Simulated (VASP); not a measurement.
# YRe3 (Pm-3m) in VASP: a series of runs

YRe3 is run at these levels: PBE; tasks: single point.

Program: VASP 6.6.1. These are calculated values, not measurements. Logs are shortened: lines on timing, memory, paths and dates and some standing lists are left out, and cuts for length are marked.

## Step 1: The cell of the first run

The structure is cubic, space group Pm-3m (No. 221). The conventional cell has a = 4.247 Å, b = 4.247 Å, c = 4.247 Å, α = 90.00°, β = 90.00°, γ = 90.00°. Within 4.0 Å of Y (site symmetry m-3m) lie 12 Re at 3.00 Å. Within 4.0 Å of Re (site symmetry 4/mmm) lie 4 Y at 3.00 Å and 8 Re at 3.00 Å.

## Step 2: Single point, PBE (19.15 Å³/atom)

INCAR reads:

```
SYSTEM = YRe3
PREC     = Accurate       ! precision mode
ENCUT    = 600            ! plane-wave cutoff, eV
EDIFF    = 1E-6           ! SCF threshold, eV
ISMEAR   = 0              ! smearing method
SIGMA    = 0.05           ! smearing width, eV
LREAL    = .False.        ! projectors in reciprocal space
LASPH    = .True.         ! aspherical terms in the spheres
NELM     = 120            ! most SCF steps
ALGO     = Normal         ! electronic algorithm
ISIF     = 2              ! what is computed and relaxed
LWAVE    = .False.        ! write WAVECAR
LCHARG   = .False.        ! write CHGCAR
GGA      = PE             ! functional
NBANDS   = 24             ! bands
GGA_COMPAT= .False.
```

KPOINTS reads:

```
Automatic mesh
0
Gamma
  8 8 8
  0 0 0
```

POSCAR reads:

```
YRe3
1.0
    4.2471756585      0.0000000000      0.0000000000
    0.0000000000      4.2471756585      0.0000000000
    0.0000000000      0.0000000000      4.2471756585
Y Re
1 3
Direct
    0.0000000000      0.0000000000      0.0000000000
    0.0000000000      0.5000000000      0.5000000000
    0.5000000000      0.5000000000      0.0000000000
    0.5000000000      0.0000000000      0.5000000000
```

Potentials or basis: VASP PAW PBE potentials, release 64 (Y_sv, Re).

Started as:

```bash
$ cat potpaw_PBE.64/Y_sv/POTCAR potpaw_PBE.64/Re/POTCAR > POTCAR
$ mpirun -np 1 vasp_std > vasp.out
```

OUTCAR:

```text
SYSTEM = YRe3
   PREC = Accurate
   ENCUT = 600
   EDIFF = 1E-6
   ISMEAR = 0
   LREAL = .False.
   LASPH = .True.
   NELM = 120
   ISIF = 2
   GGA = PE

 ion  position               nearest neighbor table
   1  0.000  0.000  0.000-   2 3.00   3 3.00   4 3.00   2 3.00   4 3.00   2 3.00   3 3.00   2 3.00
                             3 3.00   4 3.00   4 3.00   3 3.00
   2  0.000  0.500  0.500-   1 3.00   3 3.00   4 3.00   1 3.00   3 3.00   1 3.00   4 3.00   1 3.00
                             3 3.00   4 3.00   3 3.00   4 3.00
   3  0.500  0.500  0.000-   1 3.00   2 3.00   4 3.00   2 3.00   4 3.00   1 3.00   4 3.00   4 3.00
                             1 3.00   2 3.00   2 3.00   1 3.00
   4  0.500  0.000  0.500-   1 3.00   2 3.00   3 3.00   1 3.00   3 3.00   2 3.00   3 3.00   3 3.00
                             1 3.00   2 3.00   1 3.00   2 3.00

  LATTYP: Found a simple cubic cell.
 ALAT       =     4.2471756585

  Lattice vectors:

 A1 = (   4.2471756585,   0.0000000000,   0.0000000000)
 A2 = (   0.0000000000,   4.2471756585,   0.0000000000)
 A3 = (   0.0000000000,   0.0000000000,   4.2471756585)

Analysis of symmetry for initial positions (statically):
=====================================================================
 Subroutine PRICEL returns:
 Original cell was already a primitive cell.

 Routine SETGRP: Setting up the symmetry group for a
 simple cubic supercell.

 Subroutine GETGRP returns: Found 48 space group operations
 (whereof 48 operations were pure point group operations)
 out of a pool of 48 trial point group operations.

The static configuration has the point symmetry O_h .

Analysis of symmetry for dynamics (positions and initial velocities):
=====================================================================
 Subroutine PRICEL returns:
 Original cell was already a primitive cell.

 Routine SETGRP: Setting up the symmetry group for a
 simple cubic supercell.

 Subroutine GETGRP returns: Found 48 space group operations
 (whereof 48 operations were pure point group operations)
 out of a pool of 48 trial point group operations.

The dynamic configuration has the point symmetry O_h .

 Subroutine INISYM returns: Found 48 space group operations
 (whereof 48 operations are pure point group operations),
 and found     1 'primitive' translations

----------------------------------------------------------------------------------------

                                     Primitive cell

  volume of cell :      76.6127

  direct lattice vectors                    reciprocal lattice vectors
     4.247175658  0.000000000  0.000000000     0.235450587  0.000000000  0.000000000
     0.000000000  4.247175658  0.000000000     0.000000000  0.235450587  0.000000000
     0.000000000  0.000000000  4.247175658     0.000000000  0.000000000  0.235450587

  length of vectors
     4.247175658  4.247175658  4.247175658     0.235450587  0.235450587  0.235450587

  position of ions in fractional coordinates (direct lattice)
     0.000000000  0.000000000  0.000000000
     0.000000000  0.500000000  0.500000000
     0.500000000  0.500000000  0.000000000
     0.500000000  0.000000000  0.500000000

  ion indices of the primitive-cell ions
   primitive index   ion index
                 1           1
                 2           2
                 3           3
                 4           4

----------------------------------------------------------------------------------------

 KPOINTS: Automatic mesh

Automatic generation of k-mesh.
 Grid dimensions read from file:
 generate k-points for:    8    8    8

 Generating k-lattice:

  Cartesian coordinates                     Fractional coordinates (reciprocal lattice)
     0.029431323  0.000000000  0.000000000     0.125000000  0.000000000  0.000000000
     0.000000000  0.029431323  0.000000000     0.000000000  0.125000000  0.000000000
     0.000000000  0.000000000  0.029431323     0.000000000  0.000000000  0.125000000

  Length of vectors
     0.029431323  0.029431323  0.029431323

  Shift w.r.t. Gamma in fractional coordinates (k-lattice)
     0.000000000  0.000000000  0.000000000

 Subroutine IBZKPT returns following result:
 ===========================================

 Found     35 irreducible k-points:

 Following reciprocal coordinates:
            Coordinates               Weight
  0.000000  0.000000  0.000000      1.000000
  0.125000  0.000000  0.000000      6.000000
  0.250000  0.000000  0.000000      6.000000
  0.375000  0.000000  0.000000      6.000000
  0.500000  0.000000  0.000000      3.000000
  0.125000  0.125000  0.000000     12.000000
[... 16 lines left out ...]
  0.375000  0.375000  0.125000     24.000000
  0.500000  0.375000  0.125000     24.000000
 [... further k-points ...]
   k-points           NKPTS =     35   k-points in BZ     NKDIM =     35   number of bands    NBANDS=     24
   number of dos      NEDOS =    301   number of ions     NIONS =      4
   total plane-waves  NPLWV =  46656
   dimension x,y,z NGX =    36 NGY =   36 NGZ =   36
   dimension x,y,z NGXF=    72 NGYF=   72 NGZF=   72
   ions per type =               1   3
   NGX,Y,Z   is equivalent  to a cutoff of  14.09, 14.09, 14.09 a.u.
   NGXF,Y,Z  is equivalent  to a cutoff of  28.18, 28.18, 28.18 a.u.
 SYSTEM =  YRe3
   PREC   = accura    normal or accurate (medium, high low for compatibility)
   ISTART =      0    job   : 0-new  1-cont  2-samecut
   ICHARG =      2    charge: 1-file 2-atom 10-const
   ISPIN  =      1    spin polarized calculation?
   LNONCOLLINEAR =      F non collinear calculations
   LSORBIT =      F    spin-orbit coupling
   LASPH  =      T    aspherical Exc in radial PAW
   ENCUT  =  600.0 eV  44.10 Ry    6.64 a.u.   8.48  8.48  8.48*2*pi/ulx,y,z
   NELM   =    120;   NELMIN=  2; NELMDL= -5     # of ELM steps
   EDIFF  = 0.1E-05   stopping-criterion for ELM
   LREAL  =      F    real-space projection
   EDIFFG = 0.1E-04   stopping-criterion for IOM
   NSW    =      0    number of steps for IOM
   IBRION =     -1    ionic relax: 0-MD 1-quasi-New 2-CG
   NFREE  =      0    steps in history (QN), initial steepest desc. (CG)
   ISIF   =      2    stress and relaxation
   ISYM   =      2    0-nonsym 1-usesym 2-fastsym
   POTIM  = 0.5000    time-step for ionic-motion
   TEBEG  =    0.0;   TEEND  =   0.0 temperature during run
   PSTRESS=    0.0 pullay stress
   NELECT =      32.0000    total number of electrons
   NUPDOWN=      -1.0000    fix difference up-down
   EMIN   =  10.00;   EMAX   =-10.00  energy-range for DOS
   EFERMI =   0.00;   METHOD = LEGACY
   ISMEAR =     0;   SIGMA  =   0.05  broadening in eV -4-tet -1-fermi 0-gaus
   EFERMI_NEDOS =   21; number of points for ismear=-14 and -15
   IALGO  =     38    algorithm
   IMIX   =      4    mixing-type and parameters
     AMIX     =   0.40;   BMIX     =  1.00
     AMIX_MAG =   1.60;   BMIX_MAG =  1.00
  volume/ion in A,a.u.               =      19.15       129.25
  Fermi-wavevector in a.u.,A,eV,Ry     =   1.223746  2.312545 20.375461  1.497554
  Thomas-Fermi vector in A             =   2.358846
   LORBIT       =      0    0 simple, 1 ext, 2 COOP (PROOUT), +10 PAW based schemes
   GGA     = PE    functional components
   LHFCALC =     F    Hartree Fock is set to
   AEXX    =    0.0000 exact exchange contribution
   IVDW    =     0    specifies the selected vdW correction
   LEPSILON=     F    determine dielectric tensor
   LRPA    =     F    only Hartree local field effects (RPA)
 non-spin polarized calculation
 Gauss-broadening in eV      SIGMA  =   0.05
  energy-cutoff  :      600.00
  volume of cell :       76.61
 maximum number of plane-waves:      2578
 NGX is ok and might be reduce to    36

 number of electron      32.0000001 magnetization

 Free energy of the ion-electron system (eV)
  ---------------------------------------------------
  ext. energy  EPLUGINS =         0.00000000
  ---------------------------------------------------
  free energy    TOTEN  =       -40.44960670 eV

  energy without entropy =      -40.44227857  energy(sigma->0) =      -40.44594263

 E-fermi :   5.1906     XC(G=0): -12.1404

 val. band max:        5.1849348029   @ k =   0.5000   0.3750   0.3750
 cond. band min:       5.2141387347   @ k =   0.5000   0.5000   0.0000
 fundamental gap:      0.0292039318
 Fermi energy:         5.1905511815

 k-point     1 :       0.0000    0.0000    0.0000
  band No.  band energies     occupation
      1     -35.5925      2.00000
      2     -15.7271      2.00000
      3     -15.7271      2.00000
      4     -15.7271      2.00000
      5      -2.3143      2.00000
      6       0.8751      2.00000
[... 16 lines left out ...]
     23       8.4608      0.00000
     24      10.8049      0.00000

 k-point     2 :       0.1250    0.0000    0.0000
  band No.  band energies     occupation
      1     -35.5916      2.00000
      2     -15.7466      2.00000
      3     -15.7300      2.00000
      4     -15.7300      2.00000
      5      -2.1188      2.00000
      6       0.9675      2.00000
[... 16 lines left out ...]
     23       9.2517      0.00000
     24      10.6889      0.00000

 k-point     3 :       0.2500    0.0000    0.0000
  band No.  band energies     occupation
      1     -35.5894      2.00000
      2     -15.7931      2.00000
      3     -15.7369      2.00000
      4     -15.7369      2.00000
      5      -1.5598      2.00000
      6       1.1258      2.00000
[... 16 lines left out ...]
     23       9.2080      0.00000
     24      10.3773      0.00000

 k-point     4 :       0.3750    0.0000    0.0000
  band No.  band energies     occupation
      1     -35.5873      2.00000
      2     -15.8390      2.00000
      3     -15.7438      2.00000
      4     -15.7438      2.00000
      5      -0.7391      2.00000
      6       1.0700      2.00000
[... 16 lines left out ...]
     23       8.6081      0.00000
     24       9.8863      0.00000

 k-point     5 :       0.5000    0.0000    0.0000
  band No.  band energies     occupation
      1     -35.5864      2.00000
      2     -15.8578      2.00000
      3     -15.7466      2.00000
      4     -15.7466      2.00000
      5      -0.0999      2.00000
      6       0.7336      2.00000
[... 16 lines left out ...]
     23       8.4656      0.00000
     24       9.5755      0.00000

 k-point     6 :       0.1250    0.1250    0.0000
  band No.  band energies     occupation
      1     -35.5908      2.00000
      2     -15.7552      2.00000
      3     -15.7412      2.00000
      4     -15.7328      2.00000
      5      -1.9299      2.00000
      6       1.1098      2.00000
[... 16 lines left out ...]
     23       9.6632      0.00000
     24      10.4146      0.00000
[... 379 lines left out ...]
 k-point    21 :       0.3750    0.2500    0.1250
  band No.  band energies     occupation
      1     -35.5854      2.00000
      2     -15.8237      2.00000
      3     -15.7835      2.00000
      4     -15.7569      2.00000
      5      -0.1079      2.00000
      6       1.5402      2.00000
[... 16 lines left out ...]
     23       9.2748      0.00000
     24       9.6348      0.00000

 k-point    22 :       0.5000    0.2500    0.1250
  band No.  band energies     occupation
      1     -35.5848      2.00000
      2     -15.8337      2.00000
      3     -15.7859      2.00000
      4     -15.7582      2.00000
      5       0.4318      2.00000
      6       1.1495      2.00000
[... 16 lines left out ...]
     23       9.3582      0.00000
     24       9.5124      0.00000

 k-point    23 :       0.3750    0.3750    0.1250
  band No.  band energies     occupation
      1     -35.5845      2.00000
      2     -15.8181      2.00000
      3     -15.8029      2.00000
      4     -15.7620      2.00000
      5       0.4153      2.00000
      6       1.6697      2.00000
[... 16 lines left out ...]
     23       9.1455      0.00000
     24       9.5338      0.00000

 k-point    24 :       0.5000    0.3750    0.1250
  band No.  band energies     occupation
      1     -35.5841      2.00000
      2     -15.8205      2.00000
      3     -15.8065      2.00000
      4     -15.7639      2.00000
      5       0.8531      2.00000
      6       1.3287      2.00000
[... 16 lines left out ...]
     23       9.2957      0.00000
     24       9.4388      0.00000

 [... further k-points ...]
[... 5 lines left out ...]
  --------------------------------------------------------------------------------------
  -------------------------------------------------------------------------------------
  Total       -7.9213528     -7.9213528     -7.9213528     -0.0000000      0.0000000      0.0000000
  in kB     -165.6568013   -165.6568013   -165.6568013     -0.0000000      0.0000000      0.0000000
  external PRESSURE =    -165.6568013 kB  Pullay stress =       0.0000000 kB

 VOLUME and BASIS-vectors are now :
 -----------------------------------------------------------------------------
  energy-cutoff  :      600.00
  volume of cell :       76.61
      direct lattice vectors                 reciprocal lattice vectors
     4.247175658  0.000000000  0.000000000     0.235450587  0.000000000  0.000000000
     0.000000000  4.247175658  0.000000000     0.000000000  0.235450587  0.000000000
     0.000000000  0.000000000  4.247175658     0.000000000  0.000000000  0.235450587

 POSITION                                       TOTAL-FORCE (eV/Angst)
 -----------------------------------------------------------------------------------
      0.00000      0.00000      0.00000         0.000000      0.000000      0.000000
      0.00000      2.12359      2.12359         0.000000      0.000000      0.000000
      2.12359      2.12359      0.00000         0.000000      0.000000      0.000000
      2.12359      0.00000      2.12359         0.000000      0.000000      0.000000
 -----------------------------------------------------------------------------------
    total drift:                                0.000000      0.000000      0.000000

  FREE ENERGIE OF THE ION-ELECTRON SYSTEM (eV)
  ---------------------------------------------------
  free  energy   TOTEN  =       -40.4496067021 eV

  energy  without entropy=      -40.4422785664  energy(sigma->0) =      -40.44594263
```

Wall time 2.8 min (1 thread of Intel Xeon 8481C, shared host); peak memory 0.26 GiB.

What came out:

```
Free energy            : -40.4496 eV
Pressure               : -16.6 GPa
Band gap on the k mesh : zero (bands 16 and 17 overlap by 1.74 eV)
```

Caveat: the cell stands under tension; spin-orbit coupling is left out, which moves the levels of the heavy elements.

## Step 3: Single point, PBE (17.76 Å³/atom)

This run uses another cell than the first one, of 17.76 Å³/atom.

INCAR reads:

```
SYSTEM = YRe3
ALGO = Normal
EDIFF = 1E-6
ENCUT = 600
GGA = PE
GGA_COMPAT = .False.
ISIF = 2
ISMEAR = 0
LASPH = .True.
LCHARG = .False.
LREAL = .False.
LWAVE = .False.
NBANDS = 24
NELM = 120
PREC = Accurate
SIGMA = 0.05
```

KPOINTS reads:

```
k-points
0
Gamma
  8 8 8
  0 0 0
```

POSCAR reads:

```
YRe3
1.0
    4.1416117635      0.0000000000      0.0000000000
    0.0000000000      4.1416117635      0.0000000000
    0.0000000000      0.0000000000      4.1416117635
Y Re
1 3
Direct
    0.0000000000      0.0000000000      0.0000000000
    0.0000000000      0.5000000000      0.5000000000
    0.5000000000      0.5000000000      0.0000000000
    0.5000000000      0.0000000000      0.5000000000
```

Potentials or basis: VASP PAW PBE potentials, release 64 (Y_sv, Re).

Started as:

```bash
$ cat potpaw_PBE.64/Y_sv/POTCAR potpaw_PBE.64/Re/POTCAR > POTCAR
$ mpirun -np 1 vasp_std > vasp.out
```

OUTCAR:

```text
SYSTEM = YRe3
   EDIFF = 1E-6
   ENCUT = 600
   GGA = PE
   ISIF = 2
   ISMEAR = 0
   LASPH = .True.
   LREAL = .False.
   NELM = 120
   PREC = Accurate

 ion  position               nearest neighbor table
   1  0.000  0.000  0.000-   2 2.93   3 2.93   4 2.93   2 2.93   4 2.93   2 2.93   3 2.93   2 2.93
                             3 2.93   4 2.93   4 2.93   3 2.93
   2  0.000  0.500  0.500-   1 2.93   3 2.93   4 2.93   1 2.93   3 2.93   1 2.93   4 2.93   1 2.93
                             3 2.93   4 2.93   3 2.93   4 2.93
   3  0.500  0.500  0.000-   1 2.93   2 2.93   4 2.93   2 2.93   4 2.93   1 2.93   4 2.93   4 2.93
                             1 2.93   2 2.93   2 2.93   1 2.93
   4  0.500  0.000  0.500-   1 2.93   2 2.93   3 2.93   1 2.93   3 2.93   2 2.93   3 2.93   3 2.93
                             1 2.93   2 2.93   1 2.93   2 2.93

  LATTYP: Found a simple cubic cell.
 ALAT       =     4.1416117635

  Lattice vectors:

 A1 = (   4.1416117635,   0.0000000000,   0.0000000000)
 A2 = (   0.0000000000,   4.1416117635,   0.0000000000)
 A3 = (   0.0000000000,   0.0000000000,   4.1416117635)

Analysis of symmetry for initial positions (statically):
[... 174 lines left out ...]
  free energy    TOTEN  =       -40.82739420 eV

  energy without entropy =      -40.82165511  energy(sigma->0) =      -40.82452466

 E-fermi :   5.8768     XC(G=0): -12.5309

 val. band max:        5.8728394524   @ k =   0.2500   0.2500   0.0000
 cond. band min:       5.8989080083   @ k =   0.3750   0.3750   0.3750
 fundamental gap:      0.0260685559
 Fermi energy:         5.8767871224

 k-point     1 :       0.0000    0.0000    0.0000
  band No.  band energies     occupation
      1     -34.6680      2.00000
      2     -14.8587      2.00000
      3     -14.8587      2.00000
      4     -14.8587      2.00000
      5      -2.0006      2.00000
      6       1.1110      2.00000
[... 637 lines left out ...]
     23      10.3655      0.00000
     24      10.4745      0.00000

 [... further k-points ...]
[... 5 lines left out ...]
  --------------------------------------------------------------------------------------
  -------------------------------------------------------------------------------------
  Total       -1.9249757     -1.9249757     -1.9249757     -0.0000000      0.0000000     -0.0000000
  in kB      -43.4137869    -43.4137869    -43.4137869     -0.0000000      0.0000000     -0.0000000
  external PRESSURE =     -43.4137869 kB  Pullay stress =       0.0000000 kB

 VOLUME and BASIS-vectors are now :
 -----------------------------------------------------------------------------
  energy-cutoff  :      600.00
  volume of cell :       71.04
      direct lattice vectors                 reciprocal lattice vectors
     4.141611764  0.000000000  0.000000000     0.241451893  0.000000000  0.000000000
     0.000000000  4.141611764  0.000000000     0.000000000  0.241451893  0.000000000
     0.000000000  0.000000000  4.141611764     0.000000000  0.000000000  0.241451893

 POSITION                                       TOTAL-FORCE (eV/Angst)
 -----------------------------------------------------------------------------------
      0.00000      0.00000      0.00000         0.000000      0.000000      0.000000
      0.00000      2.07081      2.07081         0.000000      0.000000      0.000000
      2.07081      2.07081      0.00000         0.000000      0.000000      0.000000
      2.07081      0.00000      2.07081         0.000000      0.000000      0.000000
 -----------------------------------------------------------------------------------
    total drift:                                0.000000      0.000000      0.000000

  FREE ENERGIE OF THE ION-ELECTRON SYSTEM (eV)
  ---------------------------------------------------
  free  energy   TOTEN  =       -40.8273941982 eV

  energy  without entropy=      -40.8216551132  energy(sigma->0) =      -40.82452466
```

stdout:

```text
POSCAR found type information on POSCAR Y Re
 POSCAR found :  2 types and       4 ions
 scaLAPACK will be used
 LDA part: xc-table for (Slater+PW92), standard interpolation
 POSCAR, INCAR and KPOINTS ok, starting setup
 FFT: planning ... GRIDC
 FFT: planning ... GRID_SOFT
 FFT: planning ... GRID
 WAVECAR not read
 entering main loop
```

It took 93 s on 1 thread of Intel Xeon 8481C, shared host; peak memory 0.26 GiB.

Results:

```yaml
Free_energy: -40.8274 eV
Pressure: -4.3 GPa
Band_gap_on_the_k_mesh: zero (bands 16 and 17 overlap by 1.97 eV)
```

Caveat: the cell stands under tension; spin-orbit coupling is left out, which moves the levels of the heavy elements.

The gap in the log of VASP goes by the Fermi energy; the results here count the filled bands.